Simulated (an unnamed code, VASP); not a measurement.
## Cs: VASP beside the unnamed code

INCAR

```
PREC     = Accurate       # precision mode
ENCUT    = 520            # plane-wave cutoff, eV
EDIFF    = 1E-7           # SCF threshold, eV
ISMEAR   = 0              # smearing method
SIGMA    = 0.15           # smearing width, eV
LREAL    = F              # projectors in reciprocal space
LASPH    = T              # aspherical terms in the spheres
NELM     = 80             # most SCF steps
ALGO     = Fast           # electronic algorithm
ISIF     = 2              # what is computed and relaxed
LWAVE    = F              # write WAVECAR
LCHARG   = F              # write CHGCAR
GGA      = PE             # functional
NBANDS   = 10             # bands
```

KPOINTS

```
Automatic mesh
0
Gamma
  12 12 12
```

File POSCAR:

```
Cs
1.0
   -3.0225000000      3.3625312500      3.0225000000
    3.0225000000     -3.3625312500      3.0225000000
    3.0225000000      3.3625312500     -3.0225000000
Cs
1
Direct
    0.0000000000      0.0000000000      0.0000000000
```

Input for the unnamed code:

```yaml
crystal:
  lattice:
    - [-3.0225, 3.36253125, 3.0225]
    - [3.0225, -3.36253125, 3.0225]
    - [3.0225, 3.36253125, -3.0225]
  atoms:
    - { symbol: Cs, position: [0.0, 0.0, 0.0] }
basis:
  ecutwfc: 420
kpoints:
  mp_grid: { grid: [12, 12, 12] }
hamiltonian:
  xc: pbe
scf:
  occupations: { method: gaussian, width: 0.15 }
output:
  forces: true
  stress: true
  eigenvalues: true
```

Change from the starting cell: strain +0.1125 x Voigt [0, 1, 0, 0, 0, 0], atoms carried along.

Alike in both runs: task single point; functional PBE; k mesh 12 × 12 × 12; occupations gaussian, width 0.15 eV; no spin polarisation.

```csv
,VASP,unnamed code
version,VASP 6.6.1,unnamed code
potentials or method,"VASP PAW PBE potentials, release 64 (Cs_sv)","scalar-relativistic, plane waves, PAW"
plane-wave cutoff (eV),520,420
valence electrons in the cell,9,9
```

|  | VASP | unnamed code | unnamed code less VASP |
| --- | --- | --- | --- |
| gap on the k mesh at the Fermi level (eV) | none | none | - |
| pressure (GPa) | -0.1 | -0.1 | +0.01 |

A gap of «none» marks a metal or a gap that the smearing closes.

Spin-orbit coupling is off throughout.
